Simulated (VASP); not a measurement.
Wanted: the native input for a VASP 6.6.1 run.

* Task: single point
* Functional: r2SCAN
* Potentials or basis: VASP PAW PBE potentials, release 64 (Zn, Si, P)
* Cutoff: 550 eV
* k mesh: 8 × 8 × 8
* Occupations: gaussian, width 0.02 eV
* Spin: no spin polarisation
* Dipole correction: no
* Further INCAR settings: ALGO = Normal; EDIFF = 1e-06; NBANDS = 36

ZnSiP2:

```
Zn Si P
1.0
    -2.70891    2.70891    5.26882
     2.70891   -2.70891    5.26882
     2.70891    2.70891   -5.26882
Zn Si P
2 2 4
Cartesian
  0.0000 0.0000 0.0000
  0.0000 2.7089 2.6344
  0.0000 0.0000 5.2688
  2.7089 0.0000 2.6344
  1.4479 1.3545 1.3172
  1.2610 1.3545 6.5860
  1.3545 3.9699 -1.3172
  1.3545 -1.2610 3.9516
```

One way to write it, as run:

POSCAR

```
ZnSiP2
1.0
   -2.7089149145      2.7089149145      5.2688227675
    2.7089149145     -2.7089149145      5.2688227675
    2.7089149145      2.7089149145     -5.2688227675
Zn Si P
2 2 4
Direct
    0.0000000000      0.0000000000      0.0000000000
    0.7500000000      0.2500000000      0.5000000000
    0.5000000000      0.5000000000      0.0000000000
    0.2500000000      0.7500000000      0.5000000000
    0.3750000000      0.3922484430      0.5172484430
    0.8750000000      0.8577515570      0.4827515570
    0.6077515570      0.1250000000      0.9827515570
    0.1422484430      0.6250000000      0.0172484430
```

INCAR.step1

```
PREC     = Accurate       # precision mode
ENCUT    = 550            # plane-wave cutoff, eV
ISMEAR   = 0              # smearing method
SIGMA    = 0.02           # smearing width, eV
LREAL    = False          # projectors in reciprocal space
LASPH    = True           # aspherical terms in the spheres
NELM     = 120            # most SCF steps
NBANDS   = 36             # bands
GGA      = PE             # functional
ALGO     = Normal         # electronic algorithm
EDIFF    = 1E-5           # SCF threshold, eV
LWAVE    = True           # write WAVECAR
LCHARG   = False          # write CHGCAR
GGA_COMPAT= False
```

INCAR.step2

```
PREC     = Accurate       # precision mode
ENCUT    = 550            # plane-wave cutoff, eV
EDIFF    = 1E-6           # SCF threshold, eV
ISMEAR   = 0              # smearing method
SIGMA    = 0.02           # smearing width, eV
LREAL    = False          # projectors in reciprocal space
LASPH    = True           # aspherical terms in the spheres
NELM     = 120            # most SCF steps
ALGO     = Normal         # electronic algorithm
ISIF     = 2              # what is computed and relaxed
LWAVE    = False          # write WAVECAR
LCHARG   = False          # write CHGCAR
METAGGA  = R2SCAN         # meta-GGA
LMIXTAU  = True         
NBANDS   = 36             # bands
ISTART   = 1            
GGA_COMPAT= False
```

KPOINTS

```
Automatic mesh
0
Gamma
  8 8 8
```

Potentials or basis: VASP PAW PBE potentials, release 64 (Zn, Si, P).

Launch:

```bash
$ cat potpaw_PBE.64/Zn/POTCAR potpaw_PBE.64/Si/POTCAR potpaw_PBE.64/P/POTCAR > POTCAR
$ cp INCAR.step1 INCAR
$ mpirun -np 1 vasp_std > vasp.out
$ cp INCAR.step2 INCAR
$ mpirun -np 1 vasp_std > vasp.out
```

It gave:

```json
{
  "Pressure": "-2.2 GPa",
  "Largest force": "0.060 eV/Å",
  "Band gap on the k mesh": "1.61 eV"
}
```

Caveat: the PAW data sets were made with another functional, which shifts forces and pressure a little.

It took 39 min on 1 thread of AMD EPYC 9755 128-Core Processor, with other jobs on the host, peak memory 0.51 GiB.
